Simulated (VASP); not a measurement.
# CuSi16 (a cell with a defect) in VASP: single point with PBE

Aim: the single point of CuSi16 (a cell with a defect) with PBE.

Everything below comes from runs of VASP 6.6.1. Logs are shortened: lines on timing, memory, paths and dates and some standing lists are left out, and cuts for length are marked.

### Step 1. The cell of the first run

The cell holds a defect, 17 atoms: a = 7.679 Å, b = 7.679 Å, c = 7.679 Å, α = 60.00°, β = 60.00°, γ = 60.00°.

### Step 2. Single point, PBE

Input file INCAR:

```
SYSTEM = CuSi16
PREC = Accurate
ENCUT = 520
EDIFF = 1E-6
ISMEAR = 0
SIGMA = 0.02
LREAL = Auto
LASPH = .True.
NELM = 60
ALGO = Normal
ISIF = 2
LWAVE = .False.
LCHARG = .False.
GGA = PE
NBANDS = 52
NELECT = 74.0
```

Input file KPOINTS:

```
regular mesh
0
Gamma
  2 2 2
  0 0 0
```

Input file POSCAR:

```
CuSi16
1.0
    0.0000000000      5.4300000000      5.4300000000
    5.4300000000      0.0000000000      5.4300000000
    5.4300000000      5.4300000000      0.0000000000
Si Cu
16 1
Direct
    0.0077444751      0.0159418969     -0.0389356354
    0.1206280847      0.1144430018      0.1204956722
   -0.0016454880      0.0015826888      0.4915784530
    0.1394933702      0.1361499079      0.5890195212
   -0.0138976059      0.5059500921      0.0023058932
    0.1206504604      0.6453482505      0.1205736648
   -0.0016605893      0.5093635359      0.4916051565
    0.1134703499      0.6283338858      0.6307983425
    0.5046372928     -0.0193115101      0.0039560773
    0.6392816759      0.1195531308      0.1220179558
    0.5118031308     -0.0022134438      0.4935213628
    0.6269233886      0.1165889503      0.6328696133
    0.5046800184      0.5117162983      0.0039663904
    0.6176571823      0.6099133517      0.1634011971
    0.4857885820      0.4897729282      0.5354616943
    0.6268949355      0.6245043278      0.6329242173
    0.3127104052      0.3130890424      1.0621744936
```

Potentials or basis: VASP PAW PBE potentials, release 64 (Si, Cu).

Command:

```bash
> cat potpaw_PBE.64/Si/POTCAR potpaw_PBE.64/Cu/POTCAR > POTCAR
> mpirun -np 1 vasp_std > vasp.out
```

OUTCAR:

```text
SYSTEM = CuSi16
   PREC = Accurate
   ENCUT = 520
   EDIFF = 1E-6
   ISMEAR = 0
   LREAL = Auto
   LASPH = .True.
   NELM = 60
   ISIF = 2
   GGA = PE
   NELECT = 74.0

 ion  position               nearest neighbor table
   1  0.008  0.016  0.961-  10 2.32   4 2.33   6 2.34   2 2.34
   2  0.121  0.114  0.120-   3 2.33   1 2.34  17 2.37   9 2.41   5 2.46
   3  0.998  0.002  0.492-   2 2.33  12 2.33   8 2.34   4 2.35
   4  0.139  0.136  0.589-   1 2.33  11 2.34   3 2.35   7 2.35
   5  0.986  0.506  0.002-  14 2.32   8 2.33  17 2.34   2 2.46   6 2.46
   6  0.121  0.645  0.121-   7 2.33   1 2.34  17 2.37  13 2.41   5 2.46
   7  0.998  0.509  0.492-   6 2.33  16 2.33   8 2.34   4 2.35
   8  0.113  0.628  0.631-   5 2.33  15 2.34   3 2.34   7 2.34
   9  0.505  0.981  0.004-  12 2.33  14 2.34  17 2.37   2 2.41  10 2.46
  10  0.639  0.120  0.122-   1 2.32  11 2.33  17 2.33   9 2.46  13 2.46
  11  0.512  0.998  0.494-  10 2.33   4 2.34  12 2.34  16 2.34
  12  0.627  0.117  0.633-   9 2.33   3 2.33  11 2.34  15 2.35
  13  0.505  0.512  0.004-  16 2.33  14 2.34  17 2.37   6 2.41  10 2.46
  14  0.618  0.610  0.163-   5 2.32  15 2.33  13 2.34   9 2.34
  15  0.486  0.490  0.535-  14 2.33   8 2.34  12 2.35  16 2.35
  16  0.627  0.625  0.633-  13 2.33   7 2.33  11 2.34  15 2.35
  17  0.313  0.313  0.062-  10 2.33   5 2.34   6 2.37  13 2.37   9 2.37   2 2.37

  LATTYP: Found a face centered cubic cell.
 ALAT       =    10.8600000000

  Lattice vectors:

 A1 = (   0.0000000000,   5.4300000000,   5.4300000000)
 A2 = (   5.4300000000,   0.0000000000,   5.4300000000)
 A3 = (   5.4300000000,   5.4300000000,   0.0000000000)

Analysis of symmetry for initial positions (statically):
=====================================================================
 Subroutine PRICEL returns:
 Original cell was already a primitive cell.

 Routine SETGRP: Setting up the symmetry group for a
 face centered cubic supercell.

 Subroutine GETGRP returns: Found  1 space group operations
 (whereof  1 operations were pure point group operations)
 out of a pool of 48 trial point group operations.

The static configuration has the point symmetry C_1 .

Analysis of symmetry for dynamics (positions and initial velocities):
=====================================================================
 Subroutine PRICEL returns:
 Original cell was already a primitive cell.

 Routine SETGRP: Setting up the symmetry group for a
 face centered cubic supercell.

 Subroutine GETGRP returns: Found  1 space group operations
 (whereof  1 operations were pure point group operations)
 out of a pool of 48 trial point group operations.

The dynamic configuration has the point symmetry C_1 .

 Subroutine INISYM returns: Found  1 space group operations
 (whereof  1 operations are pure point group operations),
 and found     1 'primitive' translations

----------------------------------------------------------------------------------------

                                     Primitive cell

  volume of cell :     320.2060

  direct lattice vectors                    reciprocal lattice vectors
     0.000000000  5.430000000  5.430000000    -0.092081031  0.092081031  0.092081031
     5.430000000  0.000000000  5.430000000     0.092081031 -0.092081031  0.092081031
     5.430000000  5.430000000  0.000000000     0.092081031  0.092081031 -0.092081031

  length of vectors
     7.679179644  7.679179644  7.679179644     0.159489025  0.159489025  0.159489025

  position of ions in fractional coordinates (direct lattice)
     0.007744475  0.015941897  0.961064365
     0.120628085  0.114443002  0.120495672
     0.998354512  0.001582689  0.491578453
     0.139493370  0.136149908  0.589019521
     0.986102394  0.505950092  0.002305893
     0.120650460  0.645348250  0.120573665
[... 9 lines left out ...]
     0.626894935  0.624504328  0.632924217
     0.312710405  0.313089042  0.062174494

  ion indices of the primitive-cell ions
   primitive index   ion index
                 1           1
                 2           2
                 3           3
                 4           4
                 5           5
                 6           6
[... 9 lines left out ...]
                16          16
                17          17

----------------------------------------------------------------------------------------

 KPOINTS: regular mesh

Automatic generation of k-mesh.
 Grid dimensions read from file:
 generate k-points for:    2    2    2

 Generating k-lattice:

  Cartesian coordinates                     Fractional coordinates (reciprocal lattice)
    -0.046040516  0.046040516  0.046040516     0.500000000  0.000000000  0.000000000
     0.046040516 -0.046040516  0.046040516     0.000000000  0.500000000  0.000000000
     0.046040516  0.046040516 -0.046040516     0.000000000  0.000000000  0.500000000

  Length of vectors
     0.079744512  0.079744512  0.079744512

  Shift w.r.t. Gamma in fractional coordinates (k-lattice)
     0.000000000  0.000000000  0.000000000

 Subroutine IBZKPT returns following result:
 ===========================================

 Found      8 irreducible k-points:

 Following reciprocal coordinates:
            Coordinates               Weight
  0.000000  0.000000  0.000000      1.000000
  0.500000  0.000000  0.000000      1.000000
  0.000000  0.500000  0.000000      1.000000
  0.000000  0.000000  0.500000      1.000000
  0.500000  0.500000  0.500000      1.000000
  0.500000  0.500000  0.000000      1.000000
  0.000000  0.500000  0.500000      1.000000
  0.500000  0.000000  0.500000      1.000000
   k-points           NKPTS =      8   k-points in BZ     NKDIM =      8   number of bands    NBANDS=     52
   number of dos      NEDOS =    301   number of ions     NIONS =     17
   total plane-waves  NPLWV = 216000
   dimension x,y,z NGX =    60 NGY =   60 NGZ =   60
   dimension x,y,z NGXF=   120 NGYF=  120 NGZF=  120
   ions per type =              16   1
   NGX,Y,Z   is equivalent  to a cutoff of  12.99, 12.99, 12.99 a.u.
   NGXF,Y,Z  is equivalent  to a cutoff of  25.98, 25.98, 25.98 a.u.
 SYSTEM =  CuSi16
   PREC   = accura    normal or accurate (medium, high low for compatibility)
   ISTART =      0    job   : 0-new  1-cont  2-samecut
   ICHARG =      2    charge: 1-file 2-atom 10-const
   ISPIN  =      1    spin polarized calculation?
   LNONCOLLINEAR =      F non collinear calculations
   LSORBIT =      F    spin-orbit coupling
   LASPH  =      T    aspherical Exc in radial PAW
   ENCUT  =  520.0 eV  38.22 Ry    6.18 a.u.  14.28 14.28 14.28*2*pi/ulx,y,z
   NELM   =     60;   NELMIN=  2; NELMDL= -5     # of ELM steps
   EDIFF  = 0.1E-05   stopping-criterion for ELM
   LREAL  =      T    real-space projection
   EDIFFG = 0.1E-04   stopping-criterion for IOM
   NSW    =      0    number of steps for IOM
   IBRION =     -1    ionic relax: 0-MD 1-quasi-New 2-CG
   NFREE  =      0    steps in history (QN), initial steepest desc. (CG)
   ISIF   =      2    stress and relaxation
   ISYM   =      2    0-nonsym 1-usesym 2-fastsym
   POTIM  = 0.5000    time-step for ionic-motion
   TEBEG  =    0.0;   TEEND  =   0.0 temperature during run
   PSTRESS=    0.0 pullay stress
   NELECT =      74.0000    total number of electrons
   NUPDOWN=      -1.0000    fix difference up-down
   EMIN   =  10.00;   EMAX   =-10.00  energy-range for DOS
   EFERMI =   0.00;   METHOD = LEGACY
   ISMEAR =     0;   SIGMA  =   0.02  broadening in eV -4-tet -1-fermi 0-gaus
   EFERMI_NEDOS =   21; number of points for ismear=-14 and -15
   IALGO  =     38    algorithm
   IMIX   =      4    mixing-type and parameters
     AMIX     =   0.40;   BMIX     =  1.00
     AMIX_MAG =   1.60;   BMIX_MAG =  1.00
  volume/ion in A,a.u.               =      18.84       127.11
  Fermi-wavevector in a.u.,A,eV,Ry     =   1.004636  1.898488 13.732283  1.009294
  Thomas-Fermi vector in A             =   2.137265
   LORBIT       =      0    0 simple, 1 ext, 2 COOP (PROOUT), +10 PAW based schemes
   GGA     = PE    functional components
   LHFCALC =     F    Hartree Fock is set to
   AEXX    =    0.0000 exact exchange contribution
   IVDW    =     0    specifies the selected vdW correction
   LEPSILON=     F    determine dielectric tensor
   LRPA    =     F    only Hartree local field effects (RPA)
 non-spin polarized calculation
 Gauss-broadening in eV      SIGMA  =   0.02
  energy-cutoff  :      520.00
  volume of cell :      320.21
 maximum number of plane-waves:      8646
 NGX is ok and might be reduce to    60

 number of electron      73.9999994 magnetization

 Free energy of the ion-electron system (eV)
  ---------------------------------------------------
  ext. energy  EPLUGINS =         0.00000000
  ---------------------------------------------------
  free energy    TOTEN  =       -94.17023098 eV

  energy without entropy =      -94.17023098  energy(sigma->0) =      -94.17023098

 E-fermi :   6.3958     XC(G=0):  -9.6168

 val. band max:        6.3122294315   @ k =   0.0000   0.0000   0.0000
 cond. band min:       6.4795902568   @ k =   0.0000   0.0000   0.0000
 fundamental gap:      0.1673608252
 Fermi energy:         6.3958278812

 k-point     1 :       0.0000    0.0000    0.0000
  band No.  band energies     occupation
      1      -5.9000      2.00000
      2      -3.5542      2.00000
      3      -3.5172      2.00000
      4      -3.4841      2.00000
      5      -3.4711      2.00000
      6      -1.9440      2.00000
[... 41 lines left out ...]
     48       8.4148      0.00000
     49       8.5002      0.00000

 k-point     2 :       0.5000    0.0000    0.0000
  band No.  band energies     occupation
      1      -5.1843      2.00000
      2      -4.9867      2.00000
      3      -3.3196      2.00000
      4      -3.2460      2.00000
      5      -3.1098      2.00000
      6      -3.1094      2.00000
[... 304 lines left out ...]
 k-point     8 :       0.5000    0.0000    0.5000
  band No.  band energies     occupation
      1      -4.9455      2.00000
      2      -4.7016      2.00000
      3      -3.9111      2.00000
      4      -3.7835      2.00000
      5      -3.7468      2.00000
      6      -3.7395      2.00000
[... 41 lines left out ...]
     48      10.4040      0.00000
     49      10.4698      0.00000
 [bands above 49 left out]

------------------------ aborting loop because EDIFF is reached ----------------------------------------

  FORCE on cell =-STRESS in cart. coord.  units (eV):
  Direction    XX          YY          ZZ          XY          YZ          ZX
  --------------------------------------------------------------------------------------
  -------------------------------------------------------------------------------------
  Total       -1.2530985     -0.8865878     -1.2540379      0.0577219     -0.0634006     -1.1800471
  in kB       -6.2699824     -4.4361157     -6.2746827      0.2888162     -0.3172301     -5.9044634
  external PRESSURE =      -5.6602603 kB  Pullay stress =       0.0000000 kB

 VOLUME and BASIS-vectors are now :
 -----------------------------------------------------------------------------
  energy-cutoff  :      520.00
  volume of cell :      320.21
      direct lattice vectors                 reciprocal lattice vectors
     0.000000000  5.430000000  5.430000000    -0.092081031  0.092081031  0.092081031
     5.430000000  0.000000000  5.430000000     0.092081031 -0.092081031  0.092081031
     5.430000000  5.430000000  0.000000000     0.092081031  0.092081031 -0.092081031

 POSITION                                       TOTAL-FORCE (eV/Angst)
 -----------------------------------------------------------------------------------
      5.30514      5.26063      0.12862         0.008451      0.003350      0.000453
      1.27572      1.30930      1.27644        -0.011464     -0.001189     -0.015313
      2.67786      8.09034      5.42966        -0.000561     -0.002085     -0.003279
      3.93767      3.95583      1.49674         0.002463      0.002312      0.001786
      2.75983      5.36706      8.10185         0.014886     -0.011784      0.008233
      4.15896      1.30985      4.15937        -0.002543     -0.001663     -0.003033
[... 9 lines left out ...]
      6.82784      6.84082      6.79510        -0.002135     -0.004097      0.001996
      2.03768      2.03563      3.39809         0.002846     -0.001227      0.001395
 -----------------------------------------------------------------------------------
    total drift:                               -0.002865      0.008083     -0.001252

  FREE ENERGIE OF THE ION-ELECTRON SYSTEM (eV)
  ---------------------------------------------------
  free  energy   TOTEN  =       -94.1702309780 eV

  energy  without entropy=      -94.1702309779  energy(sigma->0) =      -94.17023098
```

Wall time 5.9 min (1 thread of Intel Xeon Platinum 8259CL at 2.50GHz (Skylake/Cascade Lake), shared host); peak memory 0.5 GiB.

Results:

| Quantity | Value |
| --- | --- |
| Free energy | -94.1702 eV |
| Largest force | 0.021 eV/Å |

Forces in eV/Å, atoms in the order of the input:
```
Si   0.008  0.003  0.000
Si  -0.011 -0.001 -0.015
Si  -0.001 -0.002 -0.003
Si   0.002  0.002  0.002
Si   0.015 -0.012  0.008
Si  -0.003 -0.002 -0.003
Si   0.005  0.001  0.001
Si  -0.003  0.003 -0.002
Si  -0.017  0.002 -0.009
Si   0.008  0.010  0.012
Si  -0.002  0.002 -0.002
Si  -0.002 -0.002 -0.003
Si  -0.003  0.003 -0.001
Si  -0.002 -0.001  0.007
Si   0.004 -0.002  0.005
Si  -0.002 -0.004  0.002
Cu   0.003 -0.001  0.001
```

Caveat: the k points lie up to 0.50 Å⁻¹ apart; the cell carries a net charge on a neutralising background, which shifts energy and pressure; the cell is charged against a uniform background, so pressure and absolute levels hang on convention.
